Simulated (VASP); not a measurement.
# Hf3Ti2N5 (R-3m) in VASP: single point with PBE

Aim: the single point of Hf3Ti2N5 with PBE.

Everything below comes from runs of VASP 6.6.1. Logs are shortened: lines on timing, memory, paths and dates and some standing lists are left out, and cuts for length are marked.

## Step 1: The cell of the first run

Symmetry: R-3m, No. 166, trigonal system. Conventional cell: a = 3.152 Å, b = 3.152 Å, c = 38.183 Å, α = 90.00°, β = 90.00°, γ = 120.00°. Within 2.9 Å of Hf (site symmetry 3m) lie 6 N at 2.23 to 2.27 Å. Hf (site symmetry -3m) has 6 N at 2.23 Å and 6 Ti at 3.12 Å and 6 Hf at 3.15 Å within 3.2 Å. Within 2.9 Å of Ti (site symmetry 3m) lie 6 N at 2.18 to 2.20 Å. Within 2.9 Å of N (site symmetry 3m) lie 3 Ti at 2.18 Å and 3 Hf at 2.23 Å. N (site symmetry -3m) has 6 Hf at 2.27 Å within 3.0 Å. N (site symmetry 3m) has 3 Ti at 2.20 Å and 3 Hf at 2.23 Å within 2.9 Å.

## Step 2: Single point, PBE, collinear spin

File INCAR:

```
PREC     = Accurate       # precision mode
ENCUT    = 520            # plane-wave cutoff, eV
EDIFF    = 1E-7           # SCF threshold, eV
ISMEAR   = 0              # smearing method
SIGMA    = 0.1            # smearing width, eV
LREAL    = F              # projectors in reciprocal space
LASPH    = T              # aspherical terms in the spheres
NELM     = 150            # most SCF steps
ALGO     = Normal         # electronic algorithm
ISIF     = 2              # what is computed and relaxed
LWAVE    = F              # write WAVECAR
LCHARG   = T              # write CHGCAR
ISPIN    = 2              # spin polarisation
MAGMOM   = 0 0 0 1 1 0 0 0 0 0 # initial moments
LORBIT   = 11             # projections on sites
LMAXMIX  = 4              # l up to which the mixer works
GGA      = PE             # functional
LELF     = T              # ELF
LVHAR    = T            
NBANDS   = 54             # bands
```

File KPOINTS:

```
regular mesh
0
Gamma
  6 6 6
```

File POSCAR:

```
Hf3Ti2N5
1.0
    1.5759509000      0.9098757000     12.7275263000
   -1.5759509000      0.9098757000     12.7275263000
    0.0000000000     -1.8197513000     12.7275263000
Hf Ti N
3 2 5
Direct
    0.7021540000      0.7021540000      0.7021540000
    0.2978460000      0.2978460000      0.2978460000
    0.5000000000      0.5000000000      0.5000000000
    0.1004370000      0.1004370000      0.1004370000
    0.8995630000      0.8995630000      0.8995630000
    0.4024280000      0.4024280000      0.4024280000
    0.0000000000      0.0000000000      0.0000000000
    0.5975720000      0.5975720000      0.5975720000
    0.2006490000      0.2006490000      0.2006490000
    0.7993510000      0.7993510000      0.7993510000
```

Potentials or basis: VASP PAW PBE potentials, release 64 (Hf_pv, Ti_sv, N).

Command:

```
> cat potpaw_PBE.64/Hf_pv/POTCAR potpaw_PBE.64/Ti_sv/POTCAR potpaw_PBE.64/N/POTCAR > POTCAR
> mpirun -np 1 vasp_std > vasp.out
```

OUTCAR:

```text
PREC = Accurate
   ENCUT = 520
   EDIFF = 1E-7
   ISMEAR = 0
   LREAL = F
   LASPH = T
   NELM = 150
   ISIF = 2
   ISPIN = 2
   LORBIT = 11
   GGA = PE

 ion  position               nearest neighbor table
   1  0.702  0.702  0.702-   6 2.23   6 2.23   6 2.23   7 2.27   7 2.27   7 2.27   4 3.08   4 3.08
                             4 3.08   2 3.26   2 3.26   2 3.26
   2  0.298  0.298  0.298-   8 2.23   8 2.23   8 2.23   7 2.27   7 2.27   7 2.27   5 3.08   5 3.08
                             5 3.08   1 3.26   1 3.26   1 3.26
   3  0.500  0.500  0.500-   9 2.23  10 2.23   9 2.23   9 2.23  10 2.23  10 2.23   5 3.12   4 3.12
                             5 3.12   4 3.12   5 3.12   4 3.12
   4  0.100  0.100  0.100-   6 2.18   6 2.18   6 2.18  10 2.20  10 2.20  10 2.20   1 3.08   1 3.08
                             1 3.08   3 3.12   3 3.12   3 3.12
   5  0.900  0.900  0.900-   8 2.18   8 2.18   8 2.18   9 2.20   9 2.20   9 2.20   2 3.08   2 3.08
                             2 3.08   3 3.12   3 3.12   3 3.12
   6  0.402  0.402  0.402-   4 2.18   4 2.18   4 2.18   1 2.23   1 2.23   1 2.23
   7  0.000  0.000  0.000-   1 2.27   2 2.27   1 2.27   1 2.27   2 2.27   2 2.27
   8  0.598  0.598  0.598-   5 2.18   5 2.18   5 2.18   2 2.23   2 2.23   2 2.23
   9  0.201  0.201  0.201-   5 2.20   5 2.20   5 2.20   3 2.23   3 2.23   3 2.23
  10  0.799  0.799  0.799-   4 2.20   4 2.20   4 2.20   3 2.23   3 2.23   3 2.23

  LATTYP: Found a trigonal (rhomboedric) cell.
 ALAT       =    12.8569600118
 COS(alpha) =     0.9699503950

  Lattice vectors:

 A1 = (   1.5759509000,   0.9098757000,  12.7275263000)
 A2 = (  -1.5759509000,   0.9098757000,  12.7275263000)
 A3 = (   0.0000000000,  -1.8197513000,  12.7275263000)

Analysis of symmetry for initial positions (statically):
=====================================================================
 Subroutine PRICEL returns:
 Original cell was already a primitive cell.

 Routine SETGRP: Setting up the symmetry group for a
 trigonal (rhombohedral) supercell.

 Subroutine GETGRP returns: Found 12 space group operations
 (whereof 12 operations were pure point group operations)
 out of a pool of 12 trial point group operations.

The static configuration has the point symmetry D_3d.

Analysis of symmetry for dynamics (positions and initial velocities):
=====================================================================
 Subroutine PRICEL returns:
 Original cell was already a primitive cell.

 Routine SETGRP: Setting up the symmetry group for a
 trigonal (rhombohedral) supercell.

 Subroutine GETGRP returns: Found 12 space group operations
 (whereof 12 operations were pure point group operations)
 out of a pool of 12 trial point group operations.

The dynamic configuration has the point symmetry D_3d.

Analysis of structural, dynamic, and magnetic symmetry:
=====================================================================
 Subroutine PRICEL returns:
 Original cell was already a primitive cell.

 Routine SETGRP: Setting up the symmetry group for a
 trigonal (rhombohedral) supercell.

 Subroutine GETGRP returns: Found 12 space group operations
 (whereof 12 operations were pure point group operations)
 out of a pool of 12 trial point group operations.

The overall configuration has the point symmetry D_3d.

 Subroutine INISYM returns: Found 12 space group operations
 (whereof 12 operations are pure point group operations),
 and found     1 'primitive' translations

----------------------------------------------------------------------------------------

                                     Primitive cell

  volume of cell :     109.5015

  direct lattice vectors                    reciprocal lattice vectors
     1.575950900  0.909875700 12.727526300     0.317268768  0.183175210  0.026189954
    -1.575950900  0.909875700 12.727526300    -0.317268768  0.183175210  0.026189954
     0.000000000 -1.819751300 12.727526300     0.000000000 -0.366350421  0.026189955

  length of vectors
    12.856960012 12.856960012 12.856960003     0.367285369  0.367285369  0.367285372

  position of ions in fractional coordinates (direct lattice)
     0.702154000  0.702154000  0.702154000
     0.297846000  0.297846000  0.297846000
     0.500000000  0.500000000  0.500000000
     0.100437000  0.100437000  0.100437000
     0.899563000  0.899563000  0.899563000
     0.402428000  0.402428000  0.402428000
     0.000000000  0.000000000  0.000000000
     0.597572000  0.597572000  0.597572000
     0.200649000  0.200649000  0.200649000
     0.799351000  0.799351000  0.799351000

  ion indices of the primitive-cell ions
   primitive index   ion index
                 1           1
                 2           2
                 3           3
                 4           4
                 5           5
                 6           6
[... 37 lines left out ...]
  0.166667  0.166667 -0.000000      6.000000
  0.333333  0.166667 -0.000000     12.000000
[... 16 lines left out ...]
  0.500000  0.500000  0.166667      6.000000
 -0.333333  0.500000  0.166667     12.000000
 [... further k-points ...]
   k-points           NKPTS =     32   k-points in BZ     NKDIM =     32   number of bands    NBANDS=     54
   number of dos      NEDOS =    301   number of ions     NIONS =     10
   total plane-waves  NPLWV = 884736
   dimension x,y,z NGX =    96 NGY =   96 NGZ =   96
   dimension x,y,z NGXF=   192 NGYF=  192 NGZF=  192
   ions per type =               3   2   5
   NGX,Y,Z   is equivalent  to a cutoff of  12.41, 12.41, 12.41 a.u.
   NGXF,Y,Z  is equivalent  to a cutoff of  24.83, 24.83, 24.83 a.u.
 SYSTEM =  unknown system
   PREC   = accura    normal or accurate (medium, high low for compatibility)
   ISTART =      0    job   : 0-new  1-cont  2-samecut
   ICHARG =      2    charge: 1-file 2-atom 10-const
   ISPIN  =      2    spin polarized calculation?
   LNONCOLLINEAR =      F non collinear calculations
   LSORBIT =      F    spin-orbit coupling
   LASPH  =      T    aspherical Exc in radial PAW
   ENCUT  =  520.0 eV  38.22 Ry    6.18 a.u.  23.91 23.91 23.91*2*pi/ulx,y,z
   NELM   =    150;   NELMIN=  2; NELMDL= -5     # of ELM steps
   EDIFF  = 0.1E-06   stopping-criterion for ELM
   LREAL  =      F    real-space projection
   EDIFFG = 0.1E-05   stopping-criterion for IOM
   NSW    =      0    number of steps for IOM
   IBRION =     -1    ionic relax: 0-MD 1-quasi-New 2-CG
   NFREE  =      0    steps in history (QN), initial steepest desc. (CG)
   ISIF   =      2    stress and relaxation
   ISYM   =      2    0-nonsym 1-usesym 2-fastsym
   POTIM  = 0.5000    time-step for ionic-motion
   TEBEG  =    0.0;   TEEND  =   0.0 temperature during run
   PSTRESS=    0.0 pullay stress
   NELECT =      79.0000    total number of electrons
   NUPDOWN=      -1.0000    fix difference up-down
   EMIN   =  10.00;   EMAX   =-10.00  energy-range for DOS
   EFERMI =   0.00;   METHOD = LEGACY
   ISMEAR =     0;   SIGMA  =   0.10  broadening in eV -4-tet -1-fermi 0-gaus
   EFERMI_NEDOS =   21; number of points for ismear=-14 and -15
   IALGO  =     38    algorithm
   IMIX   =      4    mixing-type and parameters
     AMIX     =   0.40;   BMIX     =  1.00
     AMIX_MAG =   1.60;   BMIX_MAG =  1.00
  volume/ion in A,a.u.               =      10.95        73.90
  Fermi-wavevector in a.u.,A,eV,Ry     =   1.468286  2.774657 29.332291  2.155863
  Thomas-Fermi vector in A             =   2.583802
   LORBIT       =     11    0 simple, 1 ext, 2 COOP (PROOUT), +10 PAW based schemes
   GGA     = PE    functional components
   LHFCALC =     F    Hartree Fock is set to
   AEXX    =    0.0000 exact exchange contribution
   IVDW    =     0    specifies the selected vdW correction
   LEPSILON=     F    determine dielectric tensor
   LRPA    =     F    only Hartree local field effects (RPA)
 spin polarized calculation
 Gauss-broadening in eV      SIGMA  =   0.10
  energy-cutoff  :      520.00
  volume of cell :      109.50
 maximum number of plane-waves:      2964
   NGX = 47   NGY = 47   NGZ = 47

 number of electron      78.9999998 magnetization       0.0004479

 Free energy of the ion-electron system (eV)
  ---------------------------------------------------
  ext. energy  EPLUGINS =         0.00000000
  ---------------------------------------------------
  free energy    TOTEN  =      -104.44599137 eV

  energy without entropy =     -104.42522791  energy(sigma->0) =     -104.43560964

 E-fermi :   9.3122     XC(G=0): -12.7196

 val. band max:        9.2901119110   @ k =   0.1667   0.1667   0.1667
 cond. band min:       9.3259601616   @ k =   0.3333   0.1667   0.1667
 fundamental gap:      0.0358482506
 Fermi energy:         9.3122224037

 spin component 1

 k-point     1 :       0.0000    0.0000    0.0000
  band No.  band energies     occupation
      1     -48.6011      1.00000
      2     -48.6010      1.00000
      3     -24.9603      1.00000
      4     -24.9431      1.00000
      5     -24.7383      1.00000
      6     -24.7383      1.00000
[... 1285 lines left out ...]
     50      12.5222      0.00000
     51      12.6843      0.00000

 [... further k-points ...]

 spin component 2

 k-point     1 :       0.0000    0.0000    0.0000
  band No.  band energies     occupation
      1     -48.6010      1.00000
      2     -48.6009      1.00000
      3     -24.9602      1.00000
      4     -24.9430      1.00000
      5     -24.7382      1.00000
      6     -24.7382      1.00000
[... 1285 lines left out ...]
     50      12.5222      0.00000
     51      12.6844      0.00000

 [... further k-points ...]

 [bands above 51 left out]

------------------------ aborting loop because EDIFF is reached ----------------------------------------

  FORCE on cell =-STRESS in cart. coord.  units (eV):
  Direction    XX          YY          ZZ          XY          YZ          ZX
  --------------------------------------------------------------------------------------
  -------------------------------------------------------------------------------------
  Total       -1.2100751     -1.2100751     -0.6149513      0.0000000     -0.0000000      0.0000000
  in kB      -17.7052854    -17.7052850     -8.9976965      0.0000000     -0.0000000      0.0000000
  external PRESSURE =     -14.8027556 kB  Pullay stress =       0.0000000 kB

 VOLUME and BASIS-vectors are now :
 -----------------------------------------------------------------------------
  energy-cutoff  :      520.00
  volume of cell :      109.50
      direct lattice vectors                 reciprocal lattice vectors
     1.575950900  0.909875700 12.727526300     0.317268768  0.183175210  0.026189954
    -1.575950900  0.909875700 12.727526300    -0.317268768  0.183175210  0.026189954
     0.000000000 -1.819751300 12.727526300     0.000000000 -0.366350421  0.026189955

 POSITION                                       TOTAL-FORCE (eV/Angst)
 -----------------------------------------------------------------------------------
      0.00000      0.00000     26.81005         0.000000      0.000000      0.128111
      0.00000      0.00000     11.37253         0.000000     -0.000000     -0.128111
      0.00000      0.00000     19.09129         0.000000      0.000000      0.000000
      0.00000      0.00000      3.83494         0.000000     -0.000000     -0.100221
      0.00000      0.00000     34.34764         0.000000      0.000000      0.100221
      0.00000      0.00000     15.36574         0.000000     -0.000000     -0.196098
      0.00000      0.00000      0.00000         0.000000      0.000000      0.000000
      0.00000      0.00000     22.81684         0.000000      0.000000      0.196098
      0.00000      0.00000      7.66130         0.000000     -0.000000     -0.241838
      0.00000      0.00000     30.52128         0.000000      0.000000      0.241838
 -----------------------------------------------------------------------------------
    total drift:                                0.000000      0.000000     -0.000000

  FREE ENERGIE OF THE ION-ELECTRON SYSTEM (eV)
  ---------------------------------------------------
  free  energy   TOTEN  =      -104.4459913706 eV

  energy  without entropy=     -104.4252279119  energy(sigma->0) =     -104.43560964

 total charge

# of ion       s       p       d       tot
------------------------------------------
    1        0.299   6.595   1.758   8.652
    2        0.299   6.595   1.758   8.652
    3        0.305   6.617   1.736   8.659
    4        2.162   6.181   1.942  10.285
    5        2.162   6.181   1.942  10.285
    6        1.239   2.496   0.000   3.735
    7        1.234   2.511   0.000   3.745
    8        1.239   2.496   0.000   3.735
    9        1.238   2.493   0.000   3.731
   10        1.238   2.493   0.000   3.731
--------------------------------------------------
tot         11.416  44.657   9.136  65.210

 magnetization (x)

# of ion       s       p       d       tot
------------------------------------------
    1        0.000   0.000   0.000   0.000
    2        0.000   0.000   0.000   0.000
    3        0.000   0.000   0.000   0.000
    4        0.000   0.000   0.000   0.000
    5        0.000   0.000   0.000   0.000
    6       -0.000  -0.000   0.000  -0.000
    7       -0.000  -0.000   0.000  -0.000
    8       -0.000  -0.000   0.000  -0.000
    9       -0.000  -0.000   0.000  -0.000
   10       -0.000  -0.000   0.000  -0.000
--------------------------------------------------
tot          0.000  -0.000   0.000   0.000
```

Wall time 1.9 h (1 thread of Intel Xeon 6975P-C (Granite Rapids), shared host); peak memory 2.3 GiB.

Results:

* Free energy: -104.4460 eV
* Pressure: -1.5 GPa
* Largest force: 0.242 eV/Å
* Net moment: 0.00 μB per cell
* Valence electrons inside the program's atomic spheres: Hf 8.65, 8.66 (each value once); Ti 10.29; N 3.73, 3.75 (each value once)

Forces in eV/Å, atoms in the order of the input:
```
Hf   0.000  0.000  0.128
Hf   0.000  0.000 -0.128
Hf   0.000  0.000  0.000
Ti   0.000  0.000 -0.100
Ti   0.000  0.000  0.100
N    0.000  0.000 -0.196
N    0.000  0.000  0.000
N    0.000  0.000  0.196
N    0.000  0.000 -0.242
N    0.000  0.000  0.242
```

Levels at points of the mesh, in eV from the Fermi level:
Spin up:
| k point | band 37 | band 38 | band 39 | band 40 | band 41 | band 42 |
| --- | --- | --- | --- | --- | --- | --- |
| (0.00, 0.00, 0.00) | -2.63 | -0.60 | -0.60 | -0.43 | -0.04 | -0.04 |
| (0.50, 0.00, 0.00) | -3.84 | -2.46 | -2.44 | 0.19 | 0.34 | 1.45 |
| (0.50, 0.50, 0.00) | -3.52 | -3.44 | -1.35 | -1.04 | 1.45 | 1.48 |
| (0.50, 0.50, 0.50) | -3.21 | -0.43 | -0.43 | -0.29 | -0.29 | -0.21 |
Spin down:
```tsv
k point	band 37	band 38	band 39	band 40	band 41	band 42
(0.00, 0.00, 0.00)	-2.63	-0.60	-0.60	-0.43	-0.04	-0.04
(0.50, 0.00, 0.00)	-3.84	-2.46	-2.44	0.19	0.34	1.45
(0.50, 0.50, 0.00)	-3.52	-3.44	-1.35	-1.04	1.45	1.48
(0.50, 0.50, 0.50)	-3.21	-0.43	-0.43	-0.29	-0.29	-0.21
```

Caveat: the k points lie up to 0.38 Å⁻¹ apart; spin-orbit coupling is left out, which moves the levels of the heavy elements.
